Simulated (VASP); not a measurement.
## GdTl3: single point with PBEsol

The system is GdTl3.

```
Gd Tl
1.0
     4.69000    0.00000    0.00000
     0.00000    4.69000    0.00000
     0.00000    0.00000    4.69000
Gd Tl
1 3
Direct
  0.00000 0.00000 0.00000
  0.00000 0.50000 0.50000
  0.50000 0.00000 0.50000
  0.50000 0.50000 0.00000
```

| Item | Value |
| --- | --- |
| Program | VASP 6.6.1 |
| Task | single point |
| Functional | PBEsol |
| Potentials or basis | VASP PAW PBE potentials, release 64 (Gd, Tl_d) |
| Cutoff | 520 eV |
| k mesh | 3 × 3 × 3 |
| Occupations | gaussian, width 0.2 eV |
| Spin | collinear spin, ferromagnetic start |
| Starting moments | [9.1, 0.0, 0.0, 0.0] μB |
| Dipole correction | no |
| k mesh for the DOS | 5 × 5 × 5 |
| Occupations for the DOS | tetrahedron |
| Further INCAR settings | ALGO = Normal; EDIFF = 1e-06 |

```json
{
 "Net moment": "7.10 μB per cell",
 "Site moments": "Gd +6.81; Tl -0.00 μB",
 "Valence electrons inside the program's atomic spheres": "Gd 15.20; Tl 11.29"
}
```

Levels at points of the mesh, in eV from the Fermi level:
Spin up:
```tsv
k point	band 28	band 29	band 30	band 31	band 32	band 33	band 34	band 35	band 36	band 37
(0.00, 0.00, 0.00)	-3.65	-3.65	-0.97	-0.97	-0.97	2.39	2.39	2.39	2.94	2.94
```
Spin down:
```
           k point  band 23  band 24  band 25  band 26  band 27  band 28
(0.00, 0.00, 0.00)    -0.99    -0.99    -0.99     0.54     0.54     0.54
```

Run time: 2.3 min on 1 thread of Intel(R) Xeon(R) Platinum 8259CL CPU @ 2.50GHz (Skylake/Cascade Lake), with other jobs on the host, peak memory 0.27 GiB.

Caveat: the k points lie up to 0.45 Å⁻¹ apart; spin-orbit coupling is left out, which moves the levels of the heavy elements; semilocal functionals describe open f shells poorly, which spoils levels, moments and volumes. The state reached can hang on the start; a lower one may exist.
